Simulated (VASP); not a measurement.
Cd3HgTe4: single point with PBE

Cd3HgTe4:

```
CELL_PARAMETERS angstrom
6.62934 0.00000 0.00000
0.00000 6.62934 0.00000
0.00000 0.00000 6.62934
ATOMIC_POSITIONS crystal
Cd 0.00000 0.50000 0.50000
Cd 0.50000 0.00000 0.50000
Cd 0.50000 0.50000 0.00000
Hg 0.00000 0.00000 0.00000
Te 0.74905 0.74905 0.25095
Te 0.74905 0.25095 0.74905
Te 0.25095 0.74905 0.74905
Te 0.25095 0.25095 0.25095
```

```json
{
 "Program": "VASP 6.6.1",
 "Task": "single point",
 "Functional": "PBE",
 "Potentials or basis": "VASP PAW PBE potentials, release 64 (Cd, Hg, Te)",
 "Cutoff": "520 eV",
 "k mesh": "6 × 6 × 6",
 "Occupations": "gaussian, width 0.01 eV",
 "Spin": "no spin polarisation"
}
```

```json
{"Pressure": "0.0 GPa", "Largest force": "0.004 eV/Å", "Band gap on the k mesh": "0.18 eV"}
```

Forces in eV/Å, atoms in the order of the input:
```
Cd   0.000  0.000  0.000
Cd   0.000  0.000  0.000
Cd   0.000  0.000  0.000
Hg   0.000  0.000  0.000
Te   0.002  0.002 -0.002
Te   0.002 -0.002  0.002
Te  -0.002  0.002  0.002
Te  -0.002 -0.002 -0.002
```

Levels at points of the mesh, in eV from the valence-band top:
| k point | band 33 | band 34 | band 35 | band 36 | band 37 | band 38 | band 39 | band 40 |
| --- | --- | --- | --- | --- | --- | --- | --- | --- |
| (0.00, 0.00, 0.00) | -1.70 | 0.00 | 0.00 | 0.00 | 0.18 | 2.10 | 2.69 | 2.69 |
| (0.50, 0.00, 0.00) | -1.05 | -1.05 | -0.93 | -0.93 | 2.27 | 2.72 | 3.31 | 3.35 |
| (0.50, 0.50, 0.00) | -0.84 | -0.75 | -0.70 | -0.70 | 2.23 | 2.90 | 2.90 | 2.97 |
| (0.50, 0.50, 0.50) | -0.76 | -0.63 | -0.63 | -0.63 | 0.89 | 1.69 | 1.69 | 1.69 |

Run time: 6.4 min on 1 thread of Intel(R) Xeon(R) Platinum 8259CL CPU @ 2.50GHz (Skylake/Cascade Lake), on a shared host, peak memory 0.5 GiB.

Caveat: spin-orbit coupling is left out, which moves the levels of the heavy elements.
